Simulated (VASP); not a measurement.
# CoCuSO (P4/nmm) in VASP: single point with r2SCAN

Aim: the single point of CoCuSO with r2SCAN.

Everything below comes from runs of VASP 6.6.1. Logs are shortened: lines on timing, memory, paths and dates and some standing lists are left out, and cuts for length are marked.

### Step 1. The cell of the first run

Symmetry: P4/nmm, No. 129, tetragonal system. The conventional cell has a = 3.781 Å, b = 3.781 Å, c = 8.552 Å, α = 90.00°, β = 90.00°, γ = 90.00°. Within 3.1 Å of Cu (site symmetry -4m2) lie 4 S at 2.31 Å and 4 Cu at 2.67 Å. Within 3.1 Å of S (site symmetry 4mm) lie 4 Cu at 2.31 Å. Within 2.7 Å of Co (site symmetry -4m2) lie 4 O at 1.99 Å and 4 Co at 2.67 Å. O (site symmetry 4mm) has 4 Co at 1.99 Å within 2.6 Å.

### Step 2. Single point, r2SCAN

Contents of POSCAR:

```
CoCuSO
1.0
    3.7806170000      0.0000000000      0.0000000000
    0.0000000000      3.7806170000      0.0000000000
    0.0000000000      0.0000000000      8.5516180000
Cu S Co O
2 2 2 2
Direct
    0.7500000000      0.2500000000      0.5000000000
    0.2500000000      0.7500000000      0.5000000000
    0.2500000000      0.2500000000      0.3442000000
    0.7500000000      0.7500000000      0.6558000000
    0.2500000000      0.7500000000      0.0000000000
    0.7500000000      0.2500000000      0.0000000000
    0.2500000000      0.2500000000      0.9256000000
    0.7500000000      0.7500000000      0.0744000000
```

Contents of INCAR.step1:

```
PREC = Accurate
ENCUT = 520
ISMEAR = -1
SIGMA = 0.1
LREAL = False
LASPH = True
NELM = 80
NBANDS = 42
GGA = PE
ALGO = Normal
EDIFF = 1E-4
LWAVE = True
LCHARG = False
```

Contents of INCAR.step2:

```
PREC = Accurate
ENCUT = 520
EDIFF = 1E-6
ISMEAR = -1
SIGMA = 0.1
LREAL = False
LASPH = True
NELM = 80
ALGO = Normal
ISIF = 2
LWAVE = False
LCHARG = False
METAGGA = R2SCAN
LMIXTAU = True
NBANDS = 42
ISTART = 1
```

Contents of KPOINTS:

```
Automatic mesh
0
Gamma
  9 9 4
```

Potentials or basis: VASP PAW PBE potentials, release 64 (Cu, S, Co, O).

The run is started by

```console
> cat potpaw_PBE.64/Cu/POTCAR potpaw_PBE.64/S/POTCAR potpaw_PBE.64/Co/POTCAR potpaw_PBE.64/O/POTCAR > POTCAR
> cp INCAR.step1 INCAR
> mpirun -np 1 vasp_std > vasp.out
> cp INCAR.step2 INCAR
> mpirun -np 1 vasp_std > vasp.out
```

OUTCAR:

```text
PREC = Accurate
   ENCUT = 520
   EDIFF = 1E-6
   ISMEAR = -1
   LREAL = False
   LASPH = True
   NELM = 80
   ISIF = 2
   METAGGA = R2SCAN
   ISTART = 1

 ion  position               nearest neighbor table
   1  0.750  0.250  0.500-   3 2.31   4 2.31   4 2.31   3 2.31   2 2.67   2 2.67   2 2.67   2 2.67

   2  0.250  0.750  0.500-   3 2.31   4 2.31   3 2.31   4 2.31   1 2.67   1 2.67   1 2.67   1 2.67

   3  0.250  0.250  0.344-   1 2.31   2 2.31   2 2.31   1 2.31
   4  0.750  0.750  0.656-   1 2.31   2 2.31   1 2.31   2 2.31
   5  0.250  0.750  0.000-   7 1.99   8 1.99   7 1.99   8 1.99   6 2.67   6 2.67   6 2.67   6 2.67

   6  0.750  0.250  0.000-   7 1.99   8 1.99   8 1.99   7 1.99   5 2.67   5 2.67   5 2.67   5 2.67

   7  0.250  0.250  0.926-   5 1.99   6 1.99   5 1.99   6 1.99
   8  0.750  0.750  0.074-   5 1.99   6 1.99   6 1.99   5 1.99

  LATTYP: Found a simple tetragonal cell.
 ALAT       =     3.7806170000
 C/A-ratio  =     2.2619635895

  Lattice vectors:

 A1 = (   3.7806170000,   0.0000000000,   0.0000000000)
 A2 = (   0.0000000000,   3.7806170000,   0.0000000000)
 A3 = (   0.0000000000,   0.0000000000,   8.5516180000)

Analysis of symmetry for initial positions (statically):
=====================================================================
 Subroutine PRICEL returns:
 Original cell was already a primitive cell.

 Routine SETGRP: Setting up the symmetry group for a
 simple tetragonal supercell.

 Subroutine GETGRP returns: Found 16 space group operations
 (whereof  4 operations were pure point group operations)
 out of a pool of 16 trial point group operations.

The static configuration has the point symmetry C_2h.
 The point group associated with its full space group is D_4h.

Analysis of symmetry for dynamics (positions and initial velocities):
=====================================================================
 Subroutine PRICEL returns:
 Original cell was already a primitive cell.

 Routine SETGRP: Setting up the symmetry group for a
 simple tetragonal supercell.

 Subroutine GETGRP returns: Found 16 space group operations
 (whereof  4 operations were pure point group operations)
 out of a pool of 16 trial point group operations.

The dynamic configuration has the point symmetry C_2h.
 The point group associated with its full space group is D_4h.

 Subroutine INISYM returns: Found 16 space group operations
 (whereof  4 operations are pure point group operations),
 and found     1 'primitive' translations
[... 110 lines left out ...]
   NSW    =      0    number of steps for IOM
   IBRION =     -1    ionic relax: 0-MD 1-quasi-New 2-CG
   NFREE  =      0    steps in history (QN), initial steepest desc. (CG)
   ISIF   =      2    stress and relaxation
   ISYM   =      2    0-nonsym 1-usesym 2-fastsym
   POTIM  = 0.5000    time-step for ionic-motion
   TEBEG  =    0.0;   TEEND  =   0.0 temperature during run
   PSTRESS=    0.0 pullay stress
   NELECT =      64.0000    total number of electrons
   NUPDOWN=      -1.0000    fix difference up-down
   EMIN   =  10.00;   EMAX   =-10.00  energy-range for DOS
   EFERMI =   0.00;   METHOD = LEGACY
   ISMEAR =    -1;   SIGMA  =   0.10  broadening in eV -4-tet -1-fermi 0-gaus
   EFERMI_NEDOS =   21; number of points for ismear=-14 and -15
   IALGO  =     38    algorithm
   IMIX   =      4    mixing-type and parameters
     AMIX     =   0.40;   BMIX     =  1.00
     AMIX_MAG =   1.60;   BMIX_MAG =  1.00
  volume/ion in A,a.u.               =      15.28       103.11
  Fermi-wavevector in a.u.,A,eV,Ry     =   1.319503  2.493498 23.688930  1.741087
  Thomas-Fermi vector in A             =   2.449396
   LORBIT       =      0    0 simple, 1 ext, 2 COOP (PROOUT), +10 PAW based schemes
   METAGGA = R2SCAN    functional components
   LHFCALC =     F    Hartree Fock is set to
   AEXX    =    0.0000 exact exchange contribution
   IVDW    =     0    specifies the selected vdW correction
   LEPSILON=     F    determine dielectric tensor
   LRPA    =     F    only Hartree local field effects (RPA)
 non-spin polarized calculation
  energy-cutoff  :      520.00
  volume of cell :      122.23
 maximum number of plane-waves:      3314
   NGX = 15   NGY = 15   NGZ = 31

 number of electron      63.9999976 magnetization

 Free energy of the ion-electron system (eV)
  ---------------------------------------------------
  ext. energy  EPLUGINS =         0.00000000
  ---------------------------------------------------
  free energy    TOTEN  =       -77.61085455 eV

  energy without entropy =      -77.25948044  energy(sigma->0) =      -77.43516749

 E-fermi :   4.1078     XC(G=0): -10.8759

 val. band max:        4.1028306437   @ k =   0.2222   0.0000   0.5000
 cond. band min:       4.1204111731   @ k =   0.2222   0.0000   0.0000
 fundamental gap:      0.0175805293
 Fermi energy:         4.1077995120

 k-point     1 :       0.0000    0.0000    0.0000
  band No.  band energies     occupation
      1     -16.5299      2.00000
      2     -15.8369      2.00000
      3     -10.0689      2.00000
      4      -9.0604      2.00000
      5      -1.5027      2.00000
      6      -1.5027      2.00000
[... 1069 lines left out ...]
     41      11.1357      0.00000
     42      11.4263      0.00000

 [... further k-points ...]

------------------------ aborting loop because EDIFF is reached ----------------------------------------

  FORCE on cell =-STRESS in cart. coord.  units (eV):
  Direction    XX          YY          ZZ          XY          YZ          ZX
  --------------------------------------------------------------------------------------
  -------------------------------------------------------------------------------------
  Total       -8.9104277     -8.9104277     -4.5062998      0.0000000     -0.0000000      0.0000000
  in kB     -116.7980183   -116.7980183    -59.0686445      0.0000000     -0.0000000      0.0000000
  external PRESSURE =     -97.5548937 kB  Pullay stress =       0.0000000 kB

 VOLUME and BASIS-vectors are now :
 -----------------------------------------------------------------------------
  energy-cutoff  :      520.00
  volume of cell :      122.23
      direct lattice vectors                 reciprocal lattice vectors
     3.780617000  0.000000000  0.000000000     0.264507090  0.000000000  0.000000000
     0.000000000  3.780617000  0.000000000     0.000000000  0.264507090  0.000000000
     0.000000000  0.000000000  8.551618000     0.000000000  0.000000000  0.116936935

 POSITION                                       TOTAL-FORCE (eV/Angst)
 -----------------------------------------------------------------------------------
      2.83546      0.94515      4.27581         0.000000      0.000000      0.000000
      0.94515      2.83546      4.27581        -0.000000      0.000000      0.000000
      0.94515      0.94515      2.94347         0.000000      0.000000      0.044078
      2.83546      2.83546      5.60815         0.000000      0.000000     -0.044078
      0.94515      2.83546      0.00000        -0.000000     -0.000000      0.000000
      2.83546      0.94515      0.00000         0.000000     -0.000000      0.000000
      0.94515      0.94515      7.91538        -0.000000     -0.000000      1.608251
      2.83546      2.83546      0.63624         0.000000      0.000000     -1.608251
 -----------------------------------------------------------------------------------
    total drift:                                0.000000      0.000000     -0.000000

  FREE ENERGIE OF THE ION-ELECTRON SYSTEM (eV)
  ---------------------------------------------------
  free  energy   TOTEN  =       -77.6108545513 eV

  energy  without entropy=      -77.2594804386  energy(sigma->0) =      -77.43516749
```

OUTCAR.step1:

```text
PREC = Accurate
   ENCUT = 520
   ISMEAR = -1
   LREAL = False
   LASPH = True
   NELM = 80
[... 1329 lines left out ...]
      2.83546      0.94515      0.00000         0.000000     -0.000000      0.000000
      0.94515      0.94515      7.91538        -0.000000      0.000000      1.106646
      2.83546      2.83546      0.63624         0.000000      0.000000     -1.106646
 -----------------------------------------------------------------------------------
    total drift:                                0.000000      0.000000     -0.000000

  FREE ENERGIE OF THE ION-ELECTRON SYSTEM (eV)
  ---------------------------------------------------
  free  energy   TOTEN  =       -41.1551323119 eV

  energy  without entropy=      -40.7829018735  energy(sigma->0) =      -40.96901709
```

Run time: 15 min. Hardware: 1 thread of Intel Xeon Platinum 8259CL at 2.50GHz (Skylake/Cascade Lake), shared host; peak memory 0.38 GiB.

What came out:

```yaml
Free_energy: -77.6109 eV
Pressure: -9.8 GPa
Largest_force: 1.608 eV/Å
Band_gap_on_the_k_mesh: zero (bands 32 and 33 overlap by 0.92 eV)
```

Forces on the atoms (eV/Å):
```
Cu   0.000  0.000  0.000
Cu   0.000  0.000  0.000
S    0.000  0.000  0.044
S    0.000  0.000 -0.044
Co   0.000  0.000  0.000
Co   0.000  0.000  0.000
O    0.000  0.000  1.608
O    0.000  0.000 -1.608
```

Stress tensor (GPa, compression positive):
```
-11.68   0.00   0.00
  0.00 -11.68   0.00
  0.00   0.00  -5.91
```

Caveat: the stress differs along the axes, from -12 to -6 GPa; the PAW data sets were made with another functional, which shifts forces and pressure a little; the run has no spin polarisation; semilocal functionals often make such compounds metallic where correlation or magnetic order opens a gap, which also shifts bond lengths. With open d or f shells a metallic result of r2SCAN can be an artefact of self-interaction; +U or a hybrid may open a gap.
